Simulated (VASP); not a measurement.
# Al4O (Cmmm) in VASP: single point with PBE

Aim: the single point of Al4O with PBE.

Program: VASP 6.6.1. These are calculated values, not measurements. Logs are shortened: lines on timing, memory, paths and dates and some standing lists are left out, and cuts for length are marked.

## Step 1: The cell of the first run

It takes space group Cmmm (No. 65, orthorhombic). Conventional cell: a = 5.537 Å, b = 9.687 Å, c = 5.674 Å, α = 90.00°, β = 90.00°, γ = 90.00°. Within 1.7 Å of Al (site symmetry mm2) lie 1 Al at 1.23 Å. Al (site symmetry mm2) has 2 Al at 0.99 to 1.23 Å within 1.3 Å. Within 3.7 Å of O (site symmetry mmm) lie 8 Al at 2.81 to 3.26 Å.

The cell was generated, and may not be a known phase.

## Step 2: Single point, PBE

File INCAR:

```
PREC     = Accurate       # precision mode
ENCUT    = 600            # plane-wave cutoff, eV
EDIFF    = 1E-6           # SCF threshold, eV
ISMEAR   = 0              # smearing method
SIGMA    = 0.1            # smearing width, eV
LREAL    = F              # projectors in reciprocal space
LASPH    = T              # aspherical terms in the spheres
NELM     = 120            # most SCF steps
ALGO     = Normal         # electronic algorithm
ISIF     = 2              # what is computed and relaxed
LWAVE    = F              # write WAVECAR
LCHARG   = T              # write CHGCAR
GGA      = PE             # functional
LELF     = T              # ELF
LVHAR    = T            
NBANDS   = 17             # bands
GGA_COMPAT= F
```

File KPOINTS:

```
Automatic mesh
0
Gamma
  4 4 4
```

File POSCAR:

```
Al4O
1.0
    2.7682536200     -4.8435029700      0.0000000000
    2.7682536200      4.8435029700      0.0000000000
    0.0000000000      0.0000000000      5.6742781600
Al O
4 1
Direct
    0.0000000000      0.0000000000      0.3040317200
    0.0000000000      0.0000000000      0.6959682800
    0.0000000000      0.0000000000      0.9131355200
    0.0000000000      0.0000000000      0.0868644800
    0.5000000000      0.5000000000      0.0000000000
```

Potentials or basis: VASP PAW PBE potentials, release 64 (Al, O).

Run with:

```sh
$ cat potpaw_PBE.64/Al/POTCAR potpaw_PBE.64/O/POTCAR > POTCAR
$ mpirun -np 1 vasp_std > vasp.out
```

OUTCAR:

```text
PREC = Accurate
   ENCUT = 600
   EDIFF = 1E-6
   ISMEAR = 0
   LREAL = F
   LASPH = T
   NELM = 120
   ISIF = 2
   GGA = PE

 ion  position               nearest neighbor table
   1  0.000  0.000  0.304-   4 1.23   3 2.22   2 2.22
   2  0.000  0.000  0.696-   3 1.23   4 2.22   1 2.22
   3  0.000  0.000  0.913-   4 0.99   2 1.23   1 2.22
   4  0.000  0.000  0.087-   3 0.99   1 1.23   2 2.22
   5  0.500  0.500  0.000-

 -----------------------------------------------------------------------------
|                                                                             |
|           W    W    AA    RRRRR   N    N  II  N    N   GGGG   !!!           |
|           W    W   A  A   R    R  NN   N  II  NN   N  G    G  !!!           |
|           W    W  A    A  R    R  N N  N  II  N N  N  G       !!!           |
|           W WW W  AAAAAA  RRRRR   N  N N  II  N  N N  G  GGG   !            |
|           WW  WW  A    A  R   R   N   NN  II  N   NN  G    G                |
|           W    W  A    A  R    R  N    N  II  N    N   GGGG   !!!           |
|                                                                             |
|     The distance between some ions is very small. Please check the          |
|     nearest-neighbor list in the OUTCAR file.                               |
|     I HOPE YOU KNOW WHAT YOU ARE DOING!                                     |
|                                                                             |
 -----------------------------------------------------------------------------

  LATTYP: Found a base centered orthorhombic cell.
 ALAT       =     5.5365072400
 B/A-ratio  =     1.7496601233
 C/A-ratio  =     1.0248840856

  Lattice vectors:

 A1 = (   2.7682536200,  -4.8435029700,   0.0000000000)
 A2 = (   2.7682536200,   4.8435029700,   0.0000000000)
 A3 = (   0.0000000000,   0.0000000000,   5.6742781600)

Analysis of symmetry for initial positions (statically):
=====================================================================
 Subroutine PRICEL returns:
 Original cell was already a primitive cell.

 Routine SETGRP: Setting up the symmetry group for a
 base centered orthorhombic supercell.

 Subroutine GETGRP returns: Found  8 space group operations
 (whereof  8 operations were pure point group operations)
 out of a pool of  8 trial point group operations.

The static configuration has the point symmetry D_2h.

Analysis of symmetry for dynamics (positions and initial velocities):
=====================================================================
 Subroutine PRICEL returns:
 Original cell was already a primitive cell.

 Routine SETGRP: Setting up the symmetry group for a
 base centered orthorhombic supercell.

 Subroutine GETGRP returns: Found  8 space group operations
 (whereof  8 operations were pure point group operations)
 out of a pool of  8 trial point group operations.

The dynamic configuration has the point symmetry D_2h.

 Subroutine INISYM returns: Found  8 space group operations
 (whereof  8 operations are pure point group operations),
 and found     1 'primitive' translations

----------------------------------------------------------------------------------------

                                     Primitive cell

  volume of cell :     152.1619

  direct lattice vectors                    reciprocal lattice vectors
     2.768253620 -4.843502970  0.000000000     0.180619289 -0.103231071  0.000000000
     2.768253620  4.843502970  0.000000000     0.180619289  0.103231071  0.000000000
     0.000000000  0.000000000  5.674278160     0.000000000  0.000000000  0.176233870

  length of vectors
     5.578776669  5.578776669  5.674278160     0.208038414  0.208038414  0.176233870

  position of ions in fractional coordinates (direct lattice)
     0.000000000  0.000000000  0.304031720
     0.000000000  0.000000000  0.695968280
     0.000000000  0.000000000  0.913135520
     0.000000000  0.000000000  0.086864480
     0.500000000  0.500000000  0.000000000

  ion indices of the primitive-cell ions
   primitive index   ion index
                 1           1
                 2           2
                 3           3
                 4           4
                 5           5

----------------------------------------------------------------------------------------

 KPOINTS: Automatic mesh

Automatic generation of k-mesh.
 Grid dimensions read from file:
 generate k-points for:    4    4    4

 Generating k-lattice:

  Cartesian coordinates                     Fractional coordinates (reciprocal lattice)
     0.045154822 -0.025807768  0.000000000     0.250000000  0.000000000  0.000000000
     0.045154822  0.025807768  0.000000000     0.000000000  0.250000000  0.000000000
     0.000000000  0.000000000  0.044058468     0.000000000  0.000000000  0.250000000

  Length of vectors
     0.052009603  0.052009603  0.044058468

  Shift w.r.t. Gamma in fractional coordinates (k-lattice)
     0.000000000  0.000000000  0.000000000

 Subroutine IBZKPT returns following result:
 ===========================================

 Found     21 irreducible k-points:

 Following reciprocal coordinates:
            Coordinates               Weight
  0.000000  0.000000  0.000000      1.000000
  0.250000  0.000000  0.000000      4.000000
  0.500000  0.000000  0.000000      2.000000
  0.250000  0.250000  0.000000      2.000000
  0.500000  0.250000  0.000000      4.000000
 -0.250000  0.250000  0.000000      2.000000
[... 13 lines left out ...]
 -0.250000  0.250000  0.500000      2.000000
  0.500000  0.500000  0.500000      1.000000
   k-points           NKPTS =     21   k-points in BZ     NKDIM =     21   number of bands    NBANDS=     17
   number of dos      NEDOS =    301   number of ions     NIONS =      5
   total plane-waves  NPLWV = 110592
   dimension x,y,z NGX =    48 NGY =   48 NGZ =   48
   dimension x,y,z NGXF=    96 NGYF=   96 NGZF=   96
   ions per type =               4   1
   NGX,Y,Z   is equivalent  to a cutoff of  14.30, 14.30, 14.06 a.u.
   NGXF,Y,Z  is equivalent  to a cutoff of  28.61, 28.61, 28.13 a.u.
 SYSTEM =  unknown system
   PREC   = accura    normal or accurate (medium, high low for compatibility)
   ISTART =      0    job   : 0-new  1-cont  2-samecut
   ICHARG =      2    charge: 1-file 2-atom 10-const
   ISPIN  =      1    spin polarized calculation?
   LNONCOLLINEAR =      F non collinear calculations
   LSORBIT =      F    spin-orbit coupling
   LASPH  =      T    aspherical Exc in radial PAW
   ENCUT  =  600.0 eV  44.10 Ry    6.64 a.u.  11.14 11.14 11.33*2*pi/ulx,y,z
   NELM   =    120;   NELMIN=  2; NELMDL= -5     # of ELM steps
   EDIFF  = 0.1E-05   stopping-criterion for ELM
   LREAL  =      F    real-space projection
   EDIFFG = 0.1E-04   stopping-criterion for IOM
   NSW    =      0    number of steps for IOM
   IBRION =     -1    ionic relax: 0-MD 1-quasi-New 2-CG
   NFREE  =      0    steps in history (QN), initial steepest desc. (CG)
   ISIF   =      2    stress and relaxation
   ISYM   =      2    0-nonsym 1-usesym 2-fastsym
   POTIM  = 0.5000    time-step for ionic-motion
   TEBEG  =    0.0;   TEEND  =   0.0 temperature during run
   PSTRESS=    0.0 pullay stress
   NELECT =      18.0000    total number of electrons
   NUPDOWN=      -1.0000    fix difference up-down
   EMIN   =  10.00;   EMAX   =-10.00  energy-range for DOS
   EFERMI =   0.00;   METHOD = LEGACY
   ISMEAR =     0;   SIGMA  =   0.10  broadening in eV -4-tet -1-fermi 0-gaus
   EFERMI_NEDOS =   21; number of points for ismear=-14 and -15
   IALGO  =     38    algorithm
   IMIX   =      4    mixing-type and parameters
     AMIX     =   0.40;   BMIX     =  1.00
     AMIX_MAG =   1.60;   BMIX_MAG =  1.00
  volume/ion in A,a.u.               =      30.43       205.37
  Fermi-wavevector in a.u.,A,eV,Ry     =   0.803644  1.518667  8.787234  0.645843
  Thomas-Fermi vector in A             =   1.911550
   LORBIT       =      0    0 simple, 1 ext, 2 COOP (PROOUT), +10 PAW based schemes
   GGA     = PE    functional components
   LHFCALC =     F    Hartree Fock is set to
   AEXX    =    0.0000 exact exchange contribution
   IVDW    =     0    specifies the selected vdW correction
   LEPSILON=     F    determine dielectric tensor
   LRPA    =     F    only Hartree local field effects (RPA)
 non-spin polarized calculation
 Gauss-broadening in eV      SIGMA  =   0.10
  energy-cutoff  :      600.00
  volume of cell :      152.16
 maximum number of plane-waves:      5100
 NGX is ok and might be reduce to    48

 number of electron      18.0000002 magnetization

 Free energy of the ion-electron system (eV)
  ---------------------------------------------------
  ext. energy  EPLUGINS =         0.00000000
  ---------------------------------------------------
  free energy    TOTEN  =        77.56326755 eV

  energy without entropy =       77.61748815  energy(sigma->0) =       77.59037785

 E-fermi :  -0.3714     XC(G=0):  -6.2357

 val. band max:       -0.3745566441   @ k =   0.2500   0.0000   0.2500
 cond. band min:      -0.3395508735   @ k =   0.2500   0.0000   0.2500
 fundamental gap:      0.0350057706
 Fermi energy:        -0.3714394630

 k-point     1 :       0.0000    0.0000    0.0000
  band No.  band energies     occupation
      1     -15.7364      2.00000
      2      -8.3250      2.00000
      3      -4.4019      2.00000
      4      -4.1137      2.00000
      5      -3.9151      2.00000
      6      -3.4150      2.00000
[... 9 lines left out ...]
     16       4.8605      0.00000
     17       6.7800      0.00000

 k-point     2 :       0.2500    0.0000    0.0000
  band No.  band energies     occupation
      1     -15.7288      2.00000
      2      -8.4329      2.00000
      3      -4.2109      2.00000
      4      -4.0218      2.00000
      5      -3.6513      2.00000
      6      -3.4453      2.00000
[... 9 lines left out ...]
     16       5.5377      0.00000
     17       6.8876      0.00000
[... 361 lines left out ...]
 k-point    21 :       0.5000    0.5000    0.5000
  band No.  band energies     occupation
      1     -15.7329      2.00000
      2      -7.6472      2.00000
      3      -6.5536      2.00000
      4      -4.3397      2.00000
      5      -3.4907      2.00000
      6      -1.2101      2.00000
[... 9 lines left out ...]
     16       4.9019      0.00000
     17       5.1043      0.00000

------------------------ aborting loop because EDIFF is reached ----------------------------------------

  FORCE on cell =-STRESS in cart. coord.  units (eV):
  Direction    XX          YY          ZZ          XY          YZ          ZX
  --------------------------------------------------------------------------------------
  -------------------------------------------------------------------------------------
  Total       -8.1056743     -0.2294223    255.1855619      0.0000000      0.0000000      0.0000000
  in kB      -85.3480630     -2.4156844   2686.9563859      0.0000000      0.0000000      0.0000000
  external PRESSURE =     866.3975462 kB  Pullay stress =       0.0000000 kB

 VOLUME and BASIS-vectors are now :
 -----------------------------------------------------------------------------
  energy-cutoff  :      600.00
  volume of cell :      152.16
      direct lattice vectors                 reciprocal lattice vectors
     2.768253620 -4.843502970  0.000000000     0.180619289 -0.103231071  0.000000000
     2.768253620  4.843502970  0.000000000     0.180619289  0.103231071  0.000000000
     0.000000000  0.000000000  5.674278160     0.000000000  0.000000000  0.176233870

 POSITION                                       TOTAL-FORCE (eV/Angst)
 -----------------------------------------------------------------------------------
      0.00000      0.00000      1.72516        -0.000000      0.000000     59.379528
      0.00000      0.00000      3.94912        -0.000000      0.000000    -59.379528
      0.00000      0.00000      5.18138         0.000000      0.000000    -32.770536
      0.00000      0.00000      0.49289        -0.000000      0.000000     32.770536
      2.76825      0.00000      0.00000        -0.000000      0.000000     -0.000000
 -----------------------------------------------------------------------------------
    total drift:                               -0.000000     -0.000000      0.000000

  FREE ENERGIE OF THE ION-ELECTRON SYSTEM (eV)
  ---------------------------------------------------
  free  energy   TOTEN  =        77.5632675505 eV

  energy  without entropy=       77.6174881474  energy(sigma->0) =       77.59037785
```

Run time: 2.1 min. Hardware: 1 thread of Intel Xeon (Emerald Rapids), shared host; peak memory 0.33 GiB.

What came out:

| Property | Result |
| --- | --- |
| Free energy | 77.5633 eV |
| Pressure | 86.6 GPa |
| Largest force | 59.380 eV/Å |
| Band gap on the k mesh | zero (bands 9 and 10 overlap by 0.56 eV) |

Forces on the atoms (eV/Å):
```
Al    0.000   0.000  59.380
Al    0.000   0.000 -59.380
Al    0.000   0.000 -32.771
Al    0.000   0.000  32.771
O     0.000   0.000   0.000
```

Levels at points of the mesh, in eV from the Fermi level:
```tsv
k point	band 6	band 7	band 8	band 9	band 10	band 11	band 12	band 13
(0.00, 0.00, 0.00)	-3.04	-0.44	-0.13	0.51	0.67	0.72	2.68	3.00
(0.50, 0.00, 0.00)	-2.80	-1.23	-0.70	-0.35	0.63	1.41	2.10	2.55
(0.50, 0.50, 0.00)	-3.35	-0.46	-0.07	0.47	0.50	0.63	2.10	2.90
(0.00, 0.00, 0.50)	-0.84	-0.36	-0.35	-0.11	0.72	0.82	2.60	4.61
(0.50, 0.00, 0.50)	-1.66	-0.90	-0.51	-0.34	0.48	0.58	2.80	4.99
(0.50, 0.50, 0.50)	-0.84	-0.76	-0.45	-0.05	0.73	0.80	2.69	5.21
```

Caveat: atoms lie so close that the PAW spheres overlap strongly, which falsifies energies and pressures; the stress differs along the axes, from -9 to 269 GPa; forces of over 1 eV/Å act on the atoms, so gaps and moduli don't describe the material at rest.

The gap in the log of VASP goes by the Fermi energy; the results here count the filled bands.